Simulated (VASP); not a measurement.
# Co (P6_3/mmc) in VASP: single point with LDA

Aim: the single point of Co with LDA.

Everything below comes from runs of VASP 6.6.1. Logs are shortened: lines on timing, memory, paths and dates and some standing lists are left out, and cuts for length are marked.

## (1) The cell of the first run

It takes space group P6_3/mmc (No. 194, hexagonal). Conventional cell: a = 2.507 Å, b = 2.507 Å, c = 4.070 Å, α = 90.00°, β = 90.00°, γ = 120.00°. Within 3.3 Å of Co (site symmetry -6m2) lie 12 Co at 2.50 to 2.51 Å.

## (2) Single point, LDA, collinear spin, ferromagnetic start

INCAR

```
PREC     = Accurate       # precision mode
ENCUT    = 600            # plane-wave cutoff, eV
EDIFF    = 1E-6           # SCF threshold, eV
ISMEAR   = -1             # smearing method
SIGMA    = 0.08           # smearing width, eV
LREAL    = F              # projectors in reciprocal space
LASPH    = T              # aspherical terms in the spheres
NELM     = 200            # most SCF steps
ALGO     = Normal         # electronic algorithm
ISIF     = 2              # what is computed and relaxed
LWAVE    = F              # write WAVECAR
LCHARG   = F              # write CHGCAR
ISPIN    = 2              # spin polarisation
MAGMOM   = 2 2            # initial moments
LORBIT   = 11             # projections on sites
LMAXMIX  = 4              # l up to which the mixer works
GGA      = CA             # functional
NBANDS   = 20             # bands
GGA_COMPAT= F
```

KPOINTS

```
regular mesh
0
Gamma
  12 12 7
```

POSCAR

```
Co
1.0
    2.5074000000      0.0000000000      0.0000000000
   -1.2537000000      2.1714720974      0.0000000000
    0.0000000000      0.0000000000      4.0699000000
Co
2
Direct
    0.3333333333      0.6666666667      0.2500000000
    0.6666666667      0.3333333333      0.7500000000
```

Potentials or basis: VASP PAW LDA potentials, release 64 (Co).

The run is started by

```
> cat potpaw_LDA.64/Co/POTCAR > POTCAR
> mpirun -np 1 vasp_std > vasp.out
```

OUTCAR:

```text
PREC = Accurate
   ENCUT = 600
   EDIFF = 1E-6
   ISMEAR = -1
   LREAL = F
   LASPH = T
   NELM = 200
   ISIF = 2
   ISPIN = 2
   LORBIT = 11
   GGA = CA

 ion  position               nearest neighbor table
   1  0.333  0.667  0.250-   2 2.50   2 2.50   2 2.50   2 2.50   2 2.50   2 2.50
   2  0.667  0.333  0.750-   1 2.50   1 2.50   1 2.50   1 2.50   1 2.50   1 2.50

  LATTYP: Found a hexagonal cell.
 ALAT       =     2.5074000000
 C/A-ratio  =     1.6231554598

  Lattice vectors:

 A1 = (   2.5074000000,   0.0000000000,   0.0000000000)
 A2 = (  -1.2537000000,   2.1714720974,   0.0000000000)
 A3 = (   0.0000000000,   0.0000000000,   4.0699000000)

Analysis of symmetry for initial positions (statically):
=====================================================================
 Subroutine PRICEL returns:
 Original cell was already a primitive cell.

 Routine SETGRP: Setting up the symmetry group for a
 hexagonal supercell.

 Subroutine GETGRP returns: Found 24 space group operations
 (whereof 12 operations were pure point group operations)
 out of a pool of 24 trial point group operations.

The static configuration has the point symmetry D_3d.
 The point group associated with its full space group is D_6h.

Analysis of symmetry for dynamics (positions and initial velocities):
=====================================================================
 Subroutine PRICEL returns:
 Original cell was already a primitive cell.

 Routine SETGRP: Setting up the symmetry group for a
 hexagonal supercell.

 Subroutine GETGRP returns: Found 24 space group operations
 (whereof 12 operations were pure point group operations)
 out of a pool of 24 trial point group operations.

The dynamic configuration has the point symmetry D_3d.
 The point group associated with its full space group is D_6h.

Analysis of structural, dynamic, and magnetic symmetry:
=====================================================================
 Subroutine PRICEL returns:
 Original cell was already a primitive cell.

 Routine SETGRP: Setting up the symmetry group for a
 hexagonal supercell.

 Subroutine GETGRP returns: Found 24 space group operations
 (whereof 12 operations were pure point group operations)
 out of a pool of 24 trial point group operations.

The overall configuration has the point symmetry D_3d.
 The point group associated with its full space group is D_6h.

 Subroutine INISYM returns: Found 24 space group operations
 (whereof 12 operations are pure point group operations),
 and found     1 'primitive' translations

----------------------------------------------------------------------------------------

                                     Primitive cell

  volume of cell :      22.1596

  direct lattice vectors                    reciprocal lattice vectors
     2.507400000  0.000000000  0.000000000     0.398819494  0.230258542  0.000000000
    -1.253700000  2.171472097  0.000000000     0.000000000  0.460517085  0.000000000
     0.000000000  0.000000000  4.069900000     0.000000000  0.000000000  0.245706283

  length of vectors
     2.507400000  2.507400000  4.069900000     0.460517085  0.460517085  0.245706283

  position of ions in fractional coordinates (direct lattice)
     0.333333333  0.666666667  0.250000000
     0.666666667  0.333333333  0.750000000

  ion indices of the primitive-cell ions
   primitive index   ion index
                 1           1
                 2           2

----------------------------------------------------------------------------------------

 KPOINTS: regular mesh

Automatic generation of k-mesh.
 Grid dimensions read from file:
 generate k-points for:   12   12    7

 Generating k-lattice:

  Cartesian coordinates                     Fractional coordinates (reciprocal lattice)
     0.033234958  0.019188212  0.000000000     0.083333333  0.000000000  0.000000000
     0.000000000  0.038376424  0.000000000     0.000000000  0.083333333  0.000000000
     0.000000000  0.000000000  0.035100898     0.000000000  0.000000000  0.142857143

  Length of vectors
     0.038376424  0.038376424  0.035100898

  Shift w.r.t. Gamma in fractional coordinates (k-lattice)
     0.000000000  0.000000000  0.000000000

 Subroutine IBZKPT returns following result:
 ===========================================

 Found     76 irreducible k-points:

 Following reciprocal coordinates:
            Coordinates               Weight
  0.000000  0.000000  0.000000      1.000000
  0.083333  0.000000  0.000000      6.000000
  0.166667  0.000000  0.000000      6.000000
  0.250000  0.000000  0.000000      6.000000
  0.333333  0.000000  0.000000      6.000000
  0.416667 -0.000000  0.000000      6.000000
[... 16 lines left out ...]
  0.250000  0.000000  0.142857     12.000000
  0.333333  0.000000  0.142857     12.000000
 [... further k-points ...]
   k-points           NKPTS =     76   k-points in BZ     NKDIM =     76   number of bands    NBANDS=     20
   number of dos      NEDOS =    301   number of ions     NIONS =      2
   total plane-waves  NPLWV =  14400
   dimension x,y,z NGX =    20 NGY =   20 NGZ =   36
   dimension x,y,z NGXF=    40 NGYF=   40 NGZF=   72
   ions per type =               2
   NGX,Y,Z   is equivalent  to a cutoff of  13.26, 13.26, 14.71 a.u.
   NGXF,Y,Z  is equivalent  to a cutoff of  26.52, 26.52, 29.41 a.u.
 SYSTEM =  unknown system
   PREC   = accura    normal or accurate (medium, high low for compatibility)
   ISTART =      0    job   : 0-new  1-cont  2-samecut
   ICHARG =      2    charge: 1-file 2-atom 10-const
   ISPIN  =      2    spin polarized calculation?
   LNONCOLLINEAR =      F non collinear calculations
   LSORBIT =      F    spin-orbit coupling
   LASPH  =      T    aspherical Exc in radial PAW
   ENCUT  =  600.0 eV  44.10 Ry    6.64 a.u.   5.01  5.01  8.13*2*pi/ulx,y,z
   NELM   =    200;   NELMIN=  2; NELMDL= -5     # of ELM steps
   EDIFF  = 0.1E-05   stopping-criterion for ELM
   LREAL  =      F    real-space projection
   EDIFFG = 0.1E-04   stopping-criterion for IOM
   NSW    =      0    number of steps for IOM
   IBRION =     -1    ionic relax: 0-MD 1-quasi-New 2-CG
   NFREE  =      0    steps in history (QN), initial steepest desc. (CG)
   ISIF   =      2    stress and relaxation
   ISYM   =      2    0-nonsym 1-usesym 2-fastsym
   POTIM  = 0.5000    time-step for ionic-motion
   TEBEG  =    0.0;   TEEND  =   0.0 temperature during run
   PSTRESS=    0.0 pullay stress
   NELECT =      18.0000    total number of electrons
   NUPDOWN=      -1.0000    fix difference up-down
   EMIN   =  10.00;   EMAX   =-10.00  energy-range for DOS
   EFERMI =   0.00;   METHOD = LEGACY
   ISMEAR =    -1;   SIGMA  =   0.08  broadening in eV -4-tet -1-fermi 0-gaus
   EFERMI_NEDOS =   21; number of points for ismear=-14 and -15
   IALGO  =     38    algorithm
   IMIX   =      4    mixing-type and parameters
     AMIX     =   0.40;   BMIX     =  1.00
     AMIX_MAG =   1.60;   BMIX_MAG =  1.00
  volume/ion in A,a.u.               =      11.08        74.77
  Fermi-wavevector in a.u.,A,eV,Ry     =   1.527490  2.886538 31.745475  2.333227
  Thomas-Fermi vector in A             =   2.635379
   LORBIT       =     11    0 simple, 1 ext, 2 COOP (PROOUT), +10 PAW based schemes
   GGA     = CA    functional components
   LHFCALC =     F    Hartree Fock is set to
   AEXX    =    0.0000 exact exchange contribution
   IVDW    =     0    specifies the selected vdW correction
   LEPSILON=     F    determine dielectric tensor
   LRPA    =     F    only Hartree local field effects (RPA)
 spin polarized calculation
  energy-cutoff  :      600.00
  volume of cell :       22.16
 maximum number of plane-waves:       762
 NGX is ok and might be reduce to    20

 number of electron      17.9999999 magnetization       3.1144257

 Free energy of the ion-electron system (eV)
  ---------------------------------------------------
  ext. energy  EPLUGINS =         0.00000000
  ---------------------------------------------------
  free energy    TOTEN  =       -16.09576413 eV

  energy without entropy =      -16.05147931  energy(sigma->0) =      -16.07362172

 E-fermi :   9.5960     XC(G=0): -13.6151

 val. band max:        9.5876644769   @ k =   0.2500   0.1667   0.0000
 cond. band min:       9.5999988454   @ k =   0.2500   0.0000   0.0000
 fundamental gap:      0.0123343684
 Fermi energy:         9.5959672709

 spin component 1

 k-point     1 :       0.0000    0.0000    0.0000
  band No.  band energies     occupation
      1       0.8252      1.00000
      2       4.6520      1.00000
      3       7.1589      1.00000
      4       7.2073      1.00000
      5       7.2073      1.00000
      6       7.5096      1.00000
[... 12 lines left out ...]
     19      35.1920      0.00000
     20      35.1920      0.00000
[... 507 lines left out ...]
 k-point    24 :       0.3333    0.0000    0.1429
  band No.  band energies     occupation
      1       4.0578      1.00000
      2       5.4238      1.00000
      3       5.7891      1.00000
      4       6.5315      1.00000
      5       7.2376      1.00000
      6       7.3045      1.00000
[... 12 lines left out ...]
     19      32.5315      0.00000
     20      33.9180      0.00000

 [... further k-points ...]

 spin component 2

 k-point     1 :       0.0000    0.0000    0.0000
  band No.  band energies     occupation
      1       0.9980      1.00000
      2       5.5466      1.00000
      3       8.5870      1.00000
      4       8.6323      0.99999
      5       8.6323      0.99999
      6       8.9774      0.99956
[... 12 lines left out ...]
     19      35.6075      0.00000
     20      35.6075      0.00000
[... 507 lines left out ...]
 k-point    24 :       0.3333    0.0000    0.1429
  band No.  band energies     occupation
      1       4.4223      1.00000
      2       6.5058      1.00000
      3       6.8558      1.00000
      4       7.6919      1.00000
      5       8.5470      1.00000
      6       8.7572      0.99997
[... 12 lines left out ...]
     19      32.7343      0.00000
     20      34.3329      0.00000

 [... further k-points ...]

------------------------ aborting loop because EDIFF is reached ----------------------------------------

  FORCE on cell =-STRESS in cart. coord.  units (eV):
  Direction    XX          YY          ZZ          XY          YZ          ZX
  --------------------------------------------------------------------------------------
  -------------------------------------------------------------------------------------
  Total       -3.0182794     -3.0182794     -3.2682211     -0.0000000      0.0000000      0.0000000
  in kB     -218.2269650   -218.2269650   -236.2981908     -0.0000000      0.0000000      0.0000000
  external PRESSURE =    -224.2507069 kB  Pullay stress =       0.0000000 kB

 VOLUME and BASIS-vectors are now :
 -----------------------------------------------------------------------------
  energy-cutoff  :      600.00
  volume of cell :       22.16
      direct lattice vectors                 reciprocal lattice vectors
     2.507400000  0.000000000  0.000000000     0.398819494  0.230258542  0.000000000
    -1.253700000  2.171472097  0.000000000     0.000000000  0.460517085  0.000000000
     0.000000000  0.000000000  4.069900000     0.000000000  0.000000000  0.245706283

 POSITION                                       TOTAL-FORCE (eV/Angst)
 -----------------------------------------------------------------------------------
     -0.00000      1.44765      1.01747         0.000000      0.000000      0.000000
      1.25370      0.72382      3.05242        -0.000000     -0.000000      0.000000
 -----------------------------------------------------------------------------------
    total drift:                                0.000000      0.000000     -0.000000

  FREE ENERGIE OF THE ION-ELECTRON SYSTEM (eV)
  ---------------------------------------------------
  free  energy   TOTEN  =       -16.0957641318 eV

  energy  without entropy=      -16.0514793071  energy(sigma->0) =      -16.07362172

 total charge

# of ion       s       p       d       tot
------------------------------------------
    1        0.479   0.497   7.266   8.243
    2        0.479   0.497   7.266   8.243
--------------------------------------------------
tot          0.959   0.994  14.533  16.486

 magnetization (x)

# of ion       s       p       d       tot
------------------------------------------
    1       -0.013  -0.037   1.614   1.564
    2       -0.013  -0.037   1.614   1.564
--------------------------------------------------
tot         -0.025  -0.075   3.227   3.127
```

Wall time 72 s (1 thread of Intel Xeon (Emerald Rapids), shared host); peak memory 0.18 GiB.

Results:

- Free energy: -16.0958 eV
- Pressure: -22.4 GPa
- Net moment: 3.11 μB per cell
- Site moments: Co +1.56 μB
- Valence electrons inside the program's atomic spheres: Co 8.24

Levels at points of the mesh, in eV from the Fermi level:
Spin up:
| k point | band 8 | band 9 | band 10 | band 11 | band 12 | band 13 | band 14 | band 15 |
| --- | --- | --- | --- | --- | --- | --- | --- | --- |
| (0.00, 0.00, 0.00) | -1.72 | -1.72 | -0.65 | -0.65 | -0.09 | 6.21 | 21.86 | 24.16 |
| (0.50, 0.00, 0.00) | -0.52 | -0.44 | -0.37 | 1.38 | 3.32 | 9.52 | 10.12 | 12.63 |
Spin down:
```csv
k point,band 5,band 6,band 7,band 8,band 9,band 10
"(0.00, 0.00, 0.00)",-0.96,-0.62,-0.62,-0.20,-0.20,0.06
"(0.50, 0.00, 0.00)",-1.10,-1.02,-0.63,1.11,1.21,1.26
```

Caveat: the cell stands under tension.
